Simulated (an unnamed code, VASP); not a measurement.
## CaO: VASP beside the unnamed code

INCAR

```
  ALGO = Normal
  EDIFF = 1E-6
  ENCUT = 520
  GGA = PE
  ISIF = 2
  ISMEAR = -1
  LASPH = True
  LCHARG = False
  LREAL = False
  LWAVE = False
  NBANDS = 42
  NELM = 100
  PREC = Accurate
  SIGMA = 0.02
```

File KPOINTS:

```
k-points
0
Gamma
  12 12 2
```

The input POSCAR:

```
CaO
1.0
    3.7328537632      0.0000000000      0.0000000000
   -1.8664268816      3.2327461875      0.0000000000
    0.0000000000      0.0000000000     11.6922807246
Ca O
4 4
Direct
    0.0000000000      0.0000000000     -0.0035776439
    0.3333333333      0.6666666667      0.2479206464
    0.0000000000      0.0000000000      0.4964223561
    0.6666666667      0.3333333333      0.7479206464
    0.0000000000      0.0000000000      0.1909536970
    0.3333333333      0.6666666667      0.4397033006
    0.0000000000      0.0000000000      0.6909536970
    0.6666666667      0.3333333333      0.9397033006
```

Input for the unnamed code:

```yaml
crystal:
  lattice:
    - [3.7328537632, 0.0, 0.0]
    - [-1.8664268816, 3.2327461875, 0.0]
    - [0.0, 0.0, 11.6922807246]
  atoms:
    - { symbol: Ca, position: [0.0, 0.0, -0.0035776439] }
    - { symbol: Ca, position: [0.3333333333, 0.6666666667, 0.2479206464] }
    - { symbol: Ca, position: [0.0, 0.0, 0.4964223561] }
    - { symbol: Ca, position: [0.6666666667, 0.3333333333, 0.7479206464] }
    - { symbol: O, position: [0.0, 0.0, 0.190953697] }
    - { symbol: O, position: [0.3333333333, 0.6666666667, 0.4397033006] }
    - { symbol: O, position: [0.0, 0.0, 0.690953697] }
    - { symbol: O, position: [0.6666666667, 0.3333333333, 0.9397033006] }
kpoints:
  mp_grid: { grid: [12, 12, 2] }
  band_path:
    path:
      - [[0.0, 0.0, 0.0], [0.5, -3.073174893901e-17, -5.009464228888e-19], [0.3333333333333, 0.3333333333333, -1.001892845778e-18], [0.0, 0.0, 0.0], [-4.513767299679e-51, -2.92373655006e-37, 0.5], [0.5, -3.076989768062e-17, 0.5], [0.3333333333333, 0.3333333333333, 0.5], [-4.513767299679e-51, -2.92373655006e-37, 0.5]]
      - [[0.5, -3.076989768062e-17, 0.5], [0.5, -3.073174893901e-17, -5.009464228888e-19]]
      - [[0.3333333333333, 0.3333333333333, 0.5], [0.3333333333333, 0.3333333333333, -1.001892845778e-18]]
    npoints: 10
hamiltonian:
  xc: pbe
scf:
  occupations: { method: fermi_dirac, width: 0.02 }
  n_extra_bands: 6
output:
  forces: true
  stress: true
  eigenvalues: true
  write_density: true
  write_potential: true
  elf: true
  volumetric_format: npy
```

Alike in both runs: task single point; functional PBE; k mesh 12 × 12 × 2; occupations fermi-dirac, width 0.02 eV; no spin polarisation.

|  | VASP | unnamed code |
| --- | --- | --- |
| version | VASP 6.6.1 | unnamed code |
| potentials or method | VASP PAW PBE potentials, release 64 (Ca_sv, O) | plane waves, PAW |
| plane-wave cutoff (eV) | 520 | 420 |
| valence electrons in the cell | 64 | 64 |

|  | VASP | unnamed code | unnamed code less VASP |
| --- | --- | --- | --- |
| gap on the k mesh at the Fermi level (eV) | 3.41 | 3.41 | +0.008 |
| pressure (GPa) | 1.9 | 1.4 | -0.48 |
| traceless stress, the component that is largest in VASP (GPa) | 0.05 | 0.07 | +0.026 |
| rms of the force components (eV/Å) | 0.005 | 0.004 | -0.0007 |

Atom by atom the forces differ by 0.003 eV/Å (rms over components).

Cost of the runs:

|  | VASP | unnamed code |
| --- | --- | --- |
| wall time | not given | 15 s |
| run on | 1 core | 2 threads |
| processor | AMD EPYC 9R45 (Zen 5) | AMD EPYC 7R13 (Zen 3) |
| launch command | `mpirun -np 1 vasp_std > vasp.out` | `dft run input.yaml --threads 2 --pin off --max-ram 20275MiB --backend cpu --events-out ev --progress --plain --runs-dir out` |

Each run was timed once on a host shared with other jobs, which can slow it. A run may also have computed things that aren't shown. The unnamed code was a development build. These times show the scale of the cost.
